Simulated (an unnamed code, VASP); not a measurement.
# Two plane-wave programs on Ga37H9C3N36

```
Ga N C H
1.0
     9.56700    0.00000    0.00000
     0.00000   10.37000    0.00000
     0.00000    0.00000   21.94410
Ga N C H
37 36 3 9
Direct
  0.16667 0.00000 0.11393
  0.00000 0.25000 0.15588
  0.00009 0.00555 0.24157
  0.16644 0.25787 0.28104
  0.16497 0.00162 0.36859
  0.00035 0.27129 0.39693
  0.16667 0.50000 0.11393
  0.00000 0.75000 0.15588
  0.99998 0.50711 0.24152
  0.16945 0.75528 0.28327
  0.16652 0.50742 0.37103
  0.00106 0.76911 0.39638
  0.50000 0.00000 0.11393
  0.33333 0.25000 0.15588
  0.33331 0.00670 0.24081
  0.50046 0.25787 0.28073
  0.50091 0.00244 0.36849
  0.33424 0.27245 0.39488
  0.50000 0.50000 0.11393
  0.33333 0.75000 0.15588
  0.33331 0.50662 0.24141
  0.49736 0.75552 0.28301
  0.50028 0.50777 0.37066
  0.33364 0.75424 0.41730
  0.83333 0.00000 0.11393
  0.66667 0.25000 0.15588
  0.66648 0.00566 0.24149
  0.83323 0.25702 0.28124
  0.83285 0.00391 0.37107
  0.66563 0.27134 0.39710
  0.83333 0.50000 0.11393
  0.66667 0.75000 0.15588
  0.66675 0.50722 0.24143
  0.83331 0.75653 0.28103
  0.83313 0.50388 0.37105
  0.66520 0.76939 0.39637
  0.33040 0.01165 0.49355
  0.16667 0.18850 0.11393
  0.00000 0.43850 0.15588
  0.00013 0.19280 0.24279
  0.16653 0.44508 0.28219
  0.16697 0.19014 0.36883
  0.00044 0.44533 0.40823
  0.16667 0.68850 0.11393
  0.00000 0.93850 0.15588
  0.00122 0.69417 0.24297
  0.16818 0.94387 0.28217
  0.17042 0.69518 0.36929
  0.00006 0.94399 0.40774
  0.50000 0.18850 0.11393
  0.33333 0.43850 0.15588
  0.33317 0.19364 0.24261
  0.50020 0.44515 0.28195
  0.50021 0.19065 0.36744
  0.33360 0.44514 0.40703
  0.50000 0.68850 0.11393
  0.33333 0.93850 0.15588
  0.33325 0.69321 0.24218
  0.49850 0.94398 0.28203
  0.49635 0.69551 0.36872
  0.33329 0.94689 0.41105
  0.83333 0.18850 0.11393
  0.66667 0.43850 0.15588
  0.66680 0.19282 0.24251
  0.83330 0.44449 0.28203
  0.83304 0.19185 0.36885
  0.66588 0.44554 0.40826
  0.83333 0.68850 0.11393
  0.66667 0.93850 0.15588
  0.66562 0.69421 0.24284
  0.83320 0.94445 0.28225
  0.83314 0.69149 0.36841
  0.66560 0.94418 0.40790
  0.34190 0.69924 0.50386
  0.16148 0.99148 0.54344
  0.49628 0.11053 0.52063
  0.42020 0.75427 0.52993
  0.24032 0.71037 0.52650
  0.37107 0.59702 0.50520
  0.13745 0.08369 0.56582
  0.18124 0.91989 0.57934
  0.07251 0.96135 0.51543
  0.51173 0.09668 0.56979
  0.58944 0.07766 0.49584
  0.48043 0.21466 0.51342
```

Alike in both runs: task single point; functional PBE; k mesh 1 × 1 × 1; occupations gaussian, width 0.03 eV; no spin polarisation.

|  | VASP | unnamed code |
| --- | --- | --- |
| version | VASP 6.6.1 | unnamed code |
| potentials or method | VASP PAW PBE potentials, release 64 (Ga_d, N, C, H) | scalar-relativistic, plane waves, PAW |
| plane-wave cutoff (eV) | 520 | 420 |
| valence electrons in the cell | 682 | 682 |

```tsv
	VASP	unnamed code	unnamed code less VASP
rms of the force components (eV/Å)	0.476	0.477	+0.0009
```

The functional is the same, so the differences come from potentials, cutoffs and numerics.

The k mesh is coarse, so the values compare programs but aren't converged.

Time and hardware:

- unnamed code: 15 s of wall time on 8 threads of an Arm Neoverse V2, started by `dft run input.yaml --threads 8 --pin off --max-ram 15360MiB --backend cpu --events-out ev --progress --plain --runs-dir out`.

Each run was timed once on a host shared with other jobs, which can slow it. A time includes anything else that the run computed. The unnamed code was a development build.
